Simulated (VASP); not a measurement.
# Mn (Fm-3m) in VASP: further runs

The runs below take Mn through single point, relaxation of cell and atoms, with PBEsol.

Program: VASP 6.6.1. These are calculated values, not measurements. Logs are shortened: lines on timing, memory, paths and dates and some standing lists are left out, and cuts for length are marked.

## Step 1: The cell of the first run

The structure is cubic, space group Fm-3m (No. 225). The conventional cell has a = 3.460 Å, b = 3.460 Å, c = 3.460 Å, α = 90.00°, β = 90.00°, γ = 90.00°. Mn (site symmetry m-3m) has 12 Mn at 2.45 Å within 3.2 Å.

This isn't the form of Mn at room conditions, which is a 58-atom cubic cell.

## Step 2: Single point, PBEsol

File INCAR:

```
SYSTEM = Mn
ALGO = Fast
EDIFF = 1E-6
ENCUT = 520
GGA = PS
ISIF = 2
ISMEAR = 0
LASPH = .TRUE.
LCHARG = .TRUE.
LELF = .TRUE.
LREAL = .FALSE.
LVHAR = .TRUE.
LWAVE = .FALSE.
NBANDS = 12
NELM = 100
PREC = Accurate
SIGMA = 0.1
```

File KPOINTS:

```
k-points
0
G
  28 28 28
  0 0 0
```

File POSCAR:

```
Mn
1.0
    0.0000000000      1.7300135197      1.7300135197
    1.7300135197      0.0000000000      1.7300135197
    1.7300135197      1.7300135197      0.0000000000
Mn
1
Direct
    0.0000000000      0.0000000000      0.0000000000
```

Potentials or basis: VASP PAW PBE potentials, release 64 (Mn_pv).

On the command line:

```sh
$ cat potpaw_PBE.64/Mn_pv/POTCAR > POTCAR
$ mpirun -np 1 vasp_std > vasp.out
```

OUTCAR:

```text
SYSTEM = Mn
   EDIFF = 1E-6
   ENCUT = 520
   GGA = PS
   ISIF = 2
   ISMEAR = 0
   LASPH = .TRUE.
   LREAL = .FALSE.
   NELM = 100
   PREC = Accurate

 ion  position               nearest neighbor table
   1  0.000  0.000  0.000-

  LATTYP: Found a face centered cubic cell.
 ALAT       =     3.4600270394

  Lattice vectors:

 A1 = (   0.0000000000,   1.7300135197,   1.7300135197)
 A2 = (   1.7300135197,   0.0000000000,   1.7300135197)
 A3 = (   1.7300135197,   1.7300135197,   0.0000000000)

Analysis of symmetry for initial positions (statically):
=====================================================================
 Subroutine PRICEL returns:
 Original cell was already a primitive cell.

 Routine SETGRP: Setting up the symmetry group for a
 face centered cubic supercell.

 Subroutine GETGRP returns: Found 48 space group operations
 (whereof 48 operations were pure point group operations)
 out of a pool of 48 trial point group operations.

The static configuration has the point symmetry O_h .

Analysis of symmetry for dynamics (positions and initial velocities):
=====================================================================
 Subroutine PRICEL returns:
 Original cell was already a primitive cell.

 Routine SETGRP: Setting up the symmetry group for a
 face centered cubic supercell.

 Subroutine GETGRP returns: Found 48 space group operations
 (whereof 48 operations were pure point group operations)
 out of a pool of 48 trial point group operations.

The dynamic configuration has the point symmetry O_h .

 Subroutine INISYM returns: Found 48 space group operations
 (whereof 48 operations are pure point group operations),
 and found     1 'primitive' translations

----------------------------------------------------------------------------------------

                                     Primitive cell

  volume of cell :      10.3557

  direct lattice vectors                    reciprocal lattice vectors
     0.000000000  1.730013520  1.730013520    -0.289015082  0.289015082  0.289015082
     1.730013520  0.000000000  1.730013520     0.289015082 -0.289015082  0.289015082
     1.730013520  1.730013520  0.000000000     0.289015082  0.289015082 -0.289015082

  length of vectors
     2.446608583  2.446608583  2.446608583     0.500588807  0.500588807  0.500588807

  position of ions in fractional coordinates (direct lattice)
     0.000000000  0.000000000  0.000000000

  ion indices of the primitive-cell ions
   primitive index   ion index
                 1           1

----------------------------------------------------------------------------------------

 KPOINTS: k-points

Automatic generation of k-mesh.
 Grid dimensions read from file:
 generate k-points for:   28   28   28

 Generating k-lattice:

  Cartesian coordinates                     Fractional coordinates (reciprocal lattice)
    -0.010321967  0.010321967  0.010321967     0.035714286  0.000000000  0.000000000
     0.010321967 -0.010321967  0.010321967     0.000000000  0.035714286  0.000000000
     0.010321967  0.010321967 -0.010321967     0.000000000  0.000000000  0.035714286

  Length of vectors
     0.017878172  0.017878172  0.017878172

  Shift w.r.t. Gamma in fractional coordinates (k-lattice)
     0.000000000  0.000000000  0.000000000

 Subroutine IBZKPT returns following result:
 ===========================================

 Found    624 irreducible k-points:

 Following reciprocal coordinates:
            Coordinates               Weight
  0.000000  0.000000  0.000000      1.000000
  0.035714  0.000000  0.000000      8.000000
  0.071429  0.000000  0.000000      8.000000
  0.107143  0.000000  0.000000      8.000000
  0.142857  0.000000  0.000000      8.000000
  0.178571  0.000000  0.000000      8.000000
[... 16 lines left out ...]
  0.285714  0.035714  0.000000     24.000000
  0.321429  0.035714  0.000000     24.000000
 [... further k-points ...]
   k-points           NKPTS =    624   k-points in BZ     NKDIM =    624   number of bands    NBANDS=     12
   number of dos      NEDOS =    301   number of ions     NIONS =      1
   total plane-waves  NPLWV =   5832
   dimension x,y,z NGX =    18 NGY =   18 NGZ =   18
   dimension x,y,z NGXF=    36 NGYF=   36 NGZF=   36
   ions per type =               1
   NGX,Y,Z   is equivalent  to a cutoff of  12.23, 12.23, 12.23 a.u.
   NGXF,Y,Z  is equivalent  to a cutoff of  24.46, 24.46, 24.46 a.u.
 SYSTEM =  Mn
   PREC   = accura    normal or accurate (medium, high low for compatibility)
   ISTART =      0    job   : 0-new  1-cont  2-samecut
   ICHARG =      2    charge: 1-file 2-atom 10-const
   ISPIN  =      1    spin polarized calculation?
   LNONCOLLINEAR =      F non collinear calculations
   LSORBIT =      F    spin-orbit coupling
   LASPH  =      T    aspherical Exc in radial PAW
   ENCUT  =  520.0 eV  38.22 Ry    6.18 a.u.   4.55  4.55  4.55*2*pi/ulx,y,z
   NELM   =    100;   NELMIN=  2; NELMDL= -5     # of ELM steps
   EDIFF  = 0.1E-05   stopping-criterion for ELM
   LREAL  =      F    real-space projection
   EDIFFG = 0.1E-04   stopping-criterion for IOM
   NSW    =      0    number of steps for IOM
   IBRION =     -1    ionic relax: 0-MD 1-quasi-New 2-CG
   NFREE  =      0    steps in history (QN), initial steepest desc. (CG)
   ISIF   =      2    stress and relaxation
   ISYM   =      2    0-nonsym 1-usesym 2-fastsym
   POTIM  = 0.5000    time-step for ionic-motion
   TEBEG  =    0.0;   TEEND  =   0.0 temperature during run
   PSTRESS=    0.0 pullay stress
   NELECT =      13.0000    total number of electrons
   NUPDOWN=      -1.0000    fix difference up-down
   EMIN   =  10.00;   EMAX   =-10.00  energy-range for DOS
   EFERMI =   0.00;   METHOD = LEGACY
   ISMEAR =     0;   SIGMA  =   0.10  broadening in eV -4-tet -1-fermi 0-gaus
   EFERMI_NEDOS =   21; number of points for ismear=-14 and -15
   IALGO  =     68    algorithm
   IMIX   =      4    mixing-type and parameters
     AMIX     =   0.40;   BMIX     =  1.00
     AMIX_MAG =   1.60;   BMIX_MAG =  1.00
  volume/ion in A,a.u.               =      10.36        69.88
  Fermi-wavevector in a.u.,A,eV,Ry     =   1.766023  3.337300 42.434376  3.118839
  Thomas-Fermi vector in A             =   2.833689
   LORBIT       =      0    0 simple, 1 ext, 2 COOP (PROOUT), +10 PAW based schemes
   GGA     = PS    functional components
   LHFCALC =     F    Hartree Fock is set to
   AEXX    =    0.0000 exact exchange contribution
   IVDW    =     0    specifies the selected vdW correction
   LEPSILON=     F    determine dielectric tensor
   LRPA    =     F    only Hartree local field effects (RPA)
 non-spin polarized calculation
 RMM-DIIS sequential band-by-band and
 Gauss-broadening in eV      SIGMA  =   0.10
  energy-cutoff  :      520.00
  volume of cell :       10.36
 maximum number of plane-waves:       295
   NGX =  9   NGY =  9   NGZ =  9

 number of electron      13.0000016 magnetization

 Free energy of the ion-electron system (eV)
  ---------------------------------------------------
  ext. energy  EPLUGINS =         0.00000000
  ---------------------------------------------------
  free energy    TOTEN  =        -9.67810171 eV

  energy without entropy =       -9.67102046  energy(sigma->0) =       -9.67456108

 E-fermi :  10.8653     XC(G=0): -14.4181

 val. band max:       10.8637803427   @ k =  -0.3214   0.2857   0.0000
 cond. band min:      10.8669531526   @ k =   0.2500   0.1786   0.0357
 fundamental gap:      0.0031728099
 Fermi energy:        10.8653051225

 k-point     1 :       0.0000    0.0000    0.0000
  band No.  band energies     occupation
      1     -36.6063      2.00000
      2     -36.6063      2.00000
      3     -36.6063      2.00000
      4       2.3720      2.00000
      5       9.6574      2.00000
      6       9.6574      2.00000
      7       9.6574      2.00000
      8      11.4266      0.00000
      9      11.4266      0.00000
     10      32.5157      0.00000
     11      38.5400      0.00000
     12      38.5400      0.00000

 k-point     2 :       0.0357    0.0000    0.0000
  band No.  band energies     occupation
      1     -36.6176      2.00000
      2     -36.6078      2.00000
      3     -36.6077      2.00000
      4       2.4281      2.00000
      5       9.6324      2.00000
      6       9.6758      2.00000
      7       9.6758      2.00000
      8      11.4165      0.00000
      9      11.4165      0.00000
     10      32.5277      0.00000
     11      37.9439      0.00000
     12      38.5517      0.00000

 k-point     3 :       0.0714    0.0000    0.0000
  band No.  band energies     occupation
      1     -36.6507      2.00000
      2     -36.6119      2.00000
      3     -36.6119      2.00000
      4       2.5950      2.00000
      5       9.5605      2.00000
      6       9.7279      2.00000
      7       9.7279      2.00000
      8      11.3894      0.00000
      9      11.3894      0.00000
     10      32.5317      0.00000
     11      36.6776      0.00000
     12      38.5844      0.00000
[... 286 lines left out ...]
 k-point    23 :       0.2857    0.0357    0.0000
  band No.  band energies     occupation
      1     -37.1113      2.00000
      2     -36.6817      2.00000
      3     -36.6689      2.00000
      4       5.0826      2.00000
      5       9.0301      2.00000
      6       9.8932      2.00000
      7       9.9461      2.00000
      8      11.5852      0.00000
      9      11.8368      0.00000
     10      26.7954      0.00000
     11      32.9422      0.00000
     12      37.4903      0.00000

 k-point    24 :       0.3214    0.0357    0.0000
  band No.  band energies     occupation
      1     -37.2030      2.00000
      2     -36.6933      2.00000
      3     -36.6818      2.00000
      4       5.5171      2.00000
      5       9.1928      2.00000
      6       9.8005      2.00000
      7       9.8697      2.00000
      8      11.8295      0.00000
      9      12.0396      0.00000
     10      25.3276      0.00000
     11      32.5582      0.00000
     12      37.3552      0.00000

 [... further k-points ...]
[... 5 lines left out ...]
  --------------------------------------------------------------------------------------
  -------------------------------------------------------------------------------------
  Total       -0.0018765     -0.0018765     -0.0018765     -0.0000000     -0.0000000      0.0000000
  in kB       -0.2903205     -0.2903205     -0.2903205     -0.0000000     -0.0000000      0.0000000
  external PRESSURE =      -0.2903205 kB  Pullay stress =       0.0000000 kB

 VOLUME and BASIS-vectors are now :
 -----------------------------------------------------------------------------
  energy-cutoff  :      520.00
  volume of cell :       10.36
      direct lattice vectors                 reciprocal lattice vectors
     0.000000000  1.730013520  1.730013520    -0.289015082  0.289015082  0.289015082
     1.730013520  0.000000000  1.730013520     0.289015082 -0.289015082  0.289015082
     1.730013520  1.730013520  0.000000000     0.289015082  0.289015082 -0.289015082

 POSITION                                       TOTAL-FORCE (eV/Angst)
 -----------------------------------------------------------------------------------
      0.00000      0.00000      0.00000        -0.000000      0.000000     -0.000000
 -----------------------------------------------------------------------------------
    total drift:                                0.000000     -0.000000      0.000000

  FREE ENERGIE OF THE ION-ELECTRON SYSTEM (eV)
  ---------------------------------------------------
  free  energy   TOTEN  =        -9.6781017107 eV

  energy  without entropy=       -9.6710204550  energy(sigma->0) =       -9.67456108
```

Wall time 32 s (1 thread of Intel Xeon 6975P-C (Granite Rapids), shared host); peak memory 0.18 GiB.

Results:

```
Free energy            : -9.6781 eV
Pressure               : 0.0 GPa
Band gap on the k mesh : zero (an odd number of electrons rules out a gap without spin polarisation)
```

Caveat: the PAW data sets were made with another functional, which shifts forces and pressure a little; the run has no spin polarisation.

## Step 3: Relaxation of cell and atoms, PBEsol

File INCAR:

```
SYSTEM = Mn
ALGO = Normal ; EDIFF = 1E-7
EDIFFG = -0.01 ; ENCUT = 600
GGA = PS ; IBRION = 2
ISIF = 3 ; ISMEAR = 0
LASPH = .True. ; LCHARG = .False.
LREAL = .False. ; LWAVE = .False.
NELM = 60 ; NSW = 100
PREC = Accurate ; SIGMA = 0.1
```

File KPOINTS:

```
k-points
0
Gamma
  28 28 28
  0 0 0
```

POSCAR is that of step 2.

Potentials or basis: VASP PAW PBE potentials, release 64 (Mn_pv).

On the command line:

```sh
$ cat potpaw_PBE.64/Mn_pv/POTCAR > POTCAR
$ mpirun -np 1 vasp_std > vasp.out
```

It took 50 s on 1 thread of Intel Xeon 6975P-C (Granite Rapids), shared host; peak memory 0.2 GiB.

Results (log left out):

```yaml
Free_energy: -9.6780 eV
Relaxed_volume: 10.35 Å³/atom
Relaxed_cell: a = 2.446 Å, b = 2.446 Å, c = 2.446 Å, α = 60.00°, β = 60.00°, γ = 60.00°
Space_group_after_relaxing_to_0.1_Å: Fm-3m (No. 225)
Energy_gained_by_relaxing: 0.0 meV/atom
Ionic_steps: 3
Pressure_after_relaxing: 0.0 GPa
Band_gap_on_the_k_mesh: zero (an odd number of electrons rules out a gap without spin polarisation)
```

Final structure:
```
CELL_PARAMETERS angstrom
0.00000 1.72972 1.72972
1.72972 0.00000 1.72972
1.72972 1.72972 0.00000
ATOMIC_POSITIONS crystal
Mn 0.00000 0.00000 0.00000
```

Levels at points of the mesh, in eV from the Fermi level:
```
           k point  band 3  band 4  band 5  band 6  band 7  band 8  band 9  band 10
(0.00, 0.00, 0.00)  -47.47   -8.50   -1.21   -1.21   -1.21    0.56    0.56    21.65
(0.50, 0.00, 0.00)  -47.58   -4.74   -1.35   -1.35    0.53    1.82    1.82     9.46
(0.50, 0.50, 0.00)  -47.78   -4.99   -4.13    1.76    2.15    2.15    3.67    12.74
```

Caveat: the PAW data sets were made with another functional, which shifts forces and pressure a little; the run has no spin polarisation.
